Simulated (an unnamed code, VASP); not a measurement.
Ti3O4: VASP beside the unnamed code

```
Ti O
1.0
     2.91282   -4.03035    0.00000
     2.91282    4.03035    0.00000
     0.00000    0.00000    2.96903
Ti O
3 4
Direct
  0.00000 0.00000 0.50000
  0.50000 0.00000 0.00000
  0.00000 0.50000 0.00000
  0.76581 0.76581 0.00000
  0.26260 0.73740 0.50000
  0.23419 0.23419 0.00000
  0.73740 0.26260 0.50000
```

Change from the starting cell: mode 11 (425.2 1/cm) frozen in, largest displacement +0.030 Å.

Alike in both runs: task single point; functional PBEsol; k mesh 8 × 8 × 14; occupations gaussian, width 0.15 eV; no spin polarisation.

|  | VASP | unnamed code |
| --- | --- | --- |
| version | VASP 6.6.1 | unnamed code |
| potentials or method | VASP PAW PBE potentials, release 64 (Ti_sv, O) | scalar-relativistic, plane waves, PAW |
| plane-wave cutoff (eV) | 520 | 420 |
| valence electrons in the cell | 60 | 60 |

```tsv
	VASP	unnamed code	unnamed code less VASP
gap on the k mesh at the Fermi level (eV)	none	none	-
pressure (GPa)	0.7	-0.1	-0.76
traceless stress, the component that is largest in VASP (GPa)	-1.81	-1.85	-0.038
rms of the force components (eV/Å)	0.117	0.117	-0.0005
```

VASP's potentials were made for PBE, not for PBEsol. Atom by atom the forces differ by 0.011 eV/Å (rms over components). A gap of «none» marks a metal or a gap that the smearing closes.

How long it took:

- unnamed code: 21 s of wall time on 2 threads of an Intel Xeon at 2.5 GHz (Skylake/Cascade Lake), started by `dft run input.yaml --threads 2 --pin off --max-ram 5120MiB --backend cpu --events-out ev --progress --plain --runs-dir out`.

Each time is that of a single run on a shared host, so it is rough. A time includes anything else that the run computed. The unnamed code was a development build.
